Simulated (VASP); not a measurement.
# LiNbO3 (P1) in VASP: notebook, part 2 of 2

VASP 6.6.1. Earlier steps stand in the parts before.

### 3 Single point, LDA (atom 5 (O) moved -0.100 Å along Cartesian [1 1 0])

INCAR

```
ALGO = Normal
EDIFF = 1E-6
ENCUT = 520
GGA = CA
ISIF = 2
ISMEAR = 0
LASPH = T
LCHARG = F
LREAL = F
LWAVE = F
NBANDS = 45
NELM = 100
PREC = Accurate
SIGMA = 0.05
```

KPOINTS

```
k-points
0
Gamma
  6 6 6
```

POSCAR

```
LiNbO3
1.0
    2.5620337041      1.4791908488      4.5184286557
   -2.5620337041      1.4791908488      4.5184286557
    0.0000000000     -2.9583816974      4.5184286558
Li Nb O
2 2 6
Direct
    0.2500000000      0.2500000000      0.2500000000
    0.7500000000      0.7500000000      0.7500000000
    0.0000000000      0.0000000000      0.0000000000
    0.5000000000      0.5000000000      0.5000000000
    0.1036671709      0.3803982889      0.7659345402
    0.7500000000      0.1254341576      0.3745658424
    0.3745658424      0.7500000000      0.1254341576
    0.8745658424      0.6254341576      0.2500000000
    0.2500000000      0.8745658424      0.6254341576
    0.6254341576      0.2500000000      0.8745658424
```

Potentials or basis: VASP PAW LDA potentials, release 64 (Li_sv, Nb_sv, O).

Command:

```bash
cat potpaw_LDA.64/Li_sv/POTCAR potpaw_LDA.64/Nb_sv/POTCAR potpaw_LDA.64/O/POTCAR > POTCAR
mpirun -np 1 vasp_std > vasp.out
```

OUTCAR:

```text
EDIFF = 1E-6
   ENCUT = 520
   GGA = CA
   ISIF = 2
   ISMEAR = 0
   LASPH = T
   LREAL = F
   NELM = 100
   PREC = Accurate

 ion  position               nearest neighbor table
   1  0.250  0.250  0.250-   9 1.92  10 1.92   8 1.92
   2  0.750  0.750  0.750-   5 1.85   6 1.92   7 1.92
   3  0.000  0.000  0.000-   5 1.94   8 1.97   7 1.97  10 1.97   9 1.97   6 1.97
   4  0.500  0.500  0.500-   8 1.97   6 1.97   9 1.97   7 1.97  10 1.97   5 2.04
   5  0.104  0.380  0.766-   2 1.85   3 1.94   4 2.04
   6  0.750  0.125  0.375-   2 1.92   4 1.97   3 1.97
   7  0.375  0.750  0.125-   2 1.92   3 1.97   4 1.97
   8  0.875  0.625  0.250-   1 1.92   3 1.97   4 1.97
   9  0.250  0.875  0.625-   1 1.92   4 1.97   3 1.97
  10  0.625  0.250  0.875-   1 1.92   3 1.97   4 1.97

  LATTYP: Found a trigonal (rhomboedric) cell.
 ALAT       =     5.4007610376
 COS(alpha) =     0.5499199643

  Lattice vectors:

 A1 = (   2.5620337041,   1.4791908488,   4.5184286557)
 A2 = (  -2.5620337041,   1.4791908488,   4.5184286557)
 A3 = (   0.0000000000,  -2.9583816974,   4.5184286558)

Analysis of symmetry for initial positions (statically):
=====================================================================
 Subroutine PRICEL returns:
 Original cell was already a primitive cell.

 Routine SETGRP: Setting up the symmetry group for a
 trigonal (rhombohedral) supercell.

 Subroutine GETGRP returns: Found  1 space group operations
 (whereof  1 operations were pure point group operations)
 out of a pool of 12 trial point group operations.

The static configuration has the point symmetry C_1 .

Analysis of symmetry for dynamics (positions and initial velocities):
=====================================================================
 Subroutine PRICEL returns:
 Original cell was already a primitive cell.

 Routine SETGRP: Setting up the symmetry group for a
 trigonal (rhombohedral) supercell.

[... 145 lines left out ...]
   GGA     = CA    functional components
   LHFCALC =     F    Hartree Fock is set to
   AEXX    =    0.0000 exact exchange contribution
   IVDW    =     0    specifies the selected vdW correction
   LEPSILON=     F    determine dielectric tensor
   LRPA    =     F    only Hartree local field effects (RPA)
 non-spin polarized calculation
 Gauss-broadening in eV      SIGMA  =   0.05
  energy-cutoff  :      520.00
  volume of cell :      102.74
 maximum number of plane-waves:      2804
   NGX = 21   NGY = 21   NGZ = 21

 number of electron      67.9999986 magnetization

 Free energy of the ion-electron system (eV)
  ---------------------------------------------------
  ext. energy  EPLUGINS =         0.00000000
  ---------------------------------------------------
  free energy    TOTEN  =       -87.29777742 eV

  energy without entropy =      -87.29777742  energy(sigma->0) =      -87.29777742

 E-fermi :   4.1362     XC(G=0): -11.5108

 val. band max:        3.7793944233   @ k =  -0.1667   0.1667   0.0000
 cond. band min:       6.3507093745   @ k =   0.5000   0.5000   0.0000
 fundamental gap:      2.5713149511
 Fermi energy:         4.1361657401

 k-point     1 :       0.0000    0.0000    0.0000
  band No.  band energies     occupation
      1     -50.2537      2.00000
      2     -50.1274      2.00000
      3     -37.7901      2.00000
      4     -37.6394      2.00000
      5     -26.6983      2.00000
      6     -26.6847      2.00000
[... 1141 lines left out ...]
     44      13.4749      0.00000
     45      14.0199      0.00000

 [... further k-points ...]

------------------------ aborting loop because EDIFF is reached ----------------------------------------

  FORCE on cell =-STRESS in cart. coord.  units (eV):
  Direction    XX          YY          ZZ          XY          YZ          ZX
  --------------------------------------------------------------------------------------
  -------------------------------------------------------------------------------------
  Total       -0.1980531     -0.5661773     -0.2999038     -0.3459757     -0.4127709     -0.2137490
  in kB       -3.0884776     -8.8290764     -4.6767571     -5.3952112     -6.4368289     -3.3332432
  external PRESSURE =      -5.5314370 kB  Pullay stress =       0.0000000 kB

 VOLUME and BASIS-vectors are now :
 -----------------------------------------------------------------------------
  energy-cutoff  :      520.00
  volume of cell :      102.74
      direct lattice vectors                 reciprocal lattice vectors
     2.562033704  1.479190849  4.518428656     0.195157464  0.112674214  0.073771959
    -2.562033704  1.479190849  4.518428656    -0.195157464  0.112674214  0.073771959
     0.000000000 -2.958381697  4.518428656     0.000000000 -0.225348429  0.073771959

 POSITION                                       TOTAL-FORCE (eV/Angst)
 -----------------------------------------------------------------------------------
      0.00000      0.00000      3.38882        -0.007725      0.012484     -0.039744
      0.00000      0.00000     10.16646        -0.158792     -0.016921     -0.002011
      0.00000      0.00000      0.00000        -0.084136      0.184537      0.123495
      0.00000      0.00000      6.77764         0.026295     -0.222177     -0.085466
     -0.70899     -1.54990      5.64804         0.651026      0.894825      0.451088
      1.60016      0.18683      5.64804        -0.270776     -0.337451      0.090898
     -0.96187      1.29237      5.64804         0.073561     -0.160959      0.038521
      0.63828      1.47919      7.90725        -0.113871     -0.405083     -0.238127
     -1.60016     -0.18683      7.90725         0.051705      0.046194     -0.036101
      0.96187     -1.29237      7.90725        -0.167287      0.004552     -0.302553
 -----------------------------------------------------------------------------------
    total drift:                               -0.000641      0.000049      0.000045

  FREE ENERGIE OF THE ION-ELECTRON SYSTEM (eV)
  ---------------------------------------------------
  free  energy   TOTEN  =       -87.2977774237 eV

  energy  without entropy=      -87.2977774237  energy(sigma->0) =      -87.29777742
```

OSZICAR:

```text
N       E                     dE             d eps       ncg     rms          rms(c)
DAV:   1     0.761667246254E+03    0.76167E+03   -0.36288E+04 10080   0.160E+03
DAV:   2    -0.322329556394E+02   -0.79390E+03   -0.76388E+03 13097   0.579E+02
DAV:   3    -0.100403763051E+03   -0.68171E+02   -0.67709E+02 16904   0.157E+02
DAV:   4    -0.105186072212E+03   -0.47823E+01   -0.47655E+01 18328   0.317E+01
DAV:   5    -0.105522856028E+03   -0.33678E+00   -0.33665E+00 15035   0.736E+00    0.270E+01
DAV:   6    -0.875171472285E+02    0.18006E+02   -0.80062E+01 15192   0.536E+01    0.909E+00
DAV:   7    -0.874004623541E+02    0.11668E+00   -0.77797E+00 17688   0.155E+01    0.549E+00
DAV:   8    -0.872964069034E+02    0.10406E+00   -0.64633E-01 15712   0.541E+00    0.157E+00
DAV:   9    -0.872973219328E+02   -0.91503E-03   -0.74393E-02 16576   0.199E+00    0.895E-01
DAV:  10    -0.872976864959E+02   -0.36456E-03   -0.15965E-02 15264   0.915E-01    0.113E-01
DAV:  11    -0.872977696018E+02   -0.83106E-04   -0.12800E-03 15774   0.237E-01    0.399E-02
DAV:  12    -0.872977796313E+02   -0.10029E-04   -0.16080E-04 16352   0.855E-02    0.179E-02
DAV:  13    -0.872977768130E+02    0.28183E-05   -0.17121E-05 17448   0.307E-02    0.119E-02
DAV:  14    -0.872977774237E+02   -0.61068E-06   -0.30286E-06  8352   0.139E-02
   1 F= -.87297777E+02 E0= -.87297777E+02  d E =-.216961E-25
```

It took 8.7 min on 1 thread of Intel Xeon Platinum 8259CL at 2.50GHz (Skylake/Cascade Lake), shared host; peak memory 0.48 GiB.

What came out:

```
Free energy            : -87.2978 eV
Largest force          : 1.195 eV/Å
Band gap on the k mesh : 2.57 eV (least direct gap 2.63 eV)
```

Forces in eV/Å, atoms in the order of the input:
```
Li  -0.008  0.012 -0.040
Li  -0.159 -0.017 -0.002
Nb  -0.084  0.185  0.123
Nb   0.026 -0.222 -0.085
O    0.651  0.895  0.451
O   -0.271 -0.337  0.091
O    0.074 -0.161  0.039
O   -0.114 -0.405 -0.238
O    0.052  0.046 -0.036
O   -0.167  0.005 -0.303
```

Caveat: the cell differs from its parent crystal (atom 5 (O) moved -0.100 Å along Cartesian [1 1 0]); the cutoff is under 1.25 times the usual one of these potentials, so pressure, stress and relaxed cells hold a basis-set (Pulay) error; forces of over 1 eV/Å act on the atoms, so gaps and moduli don't describe the material at rest.
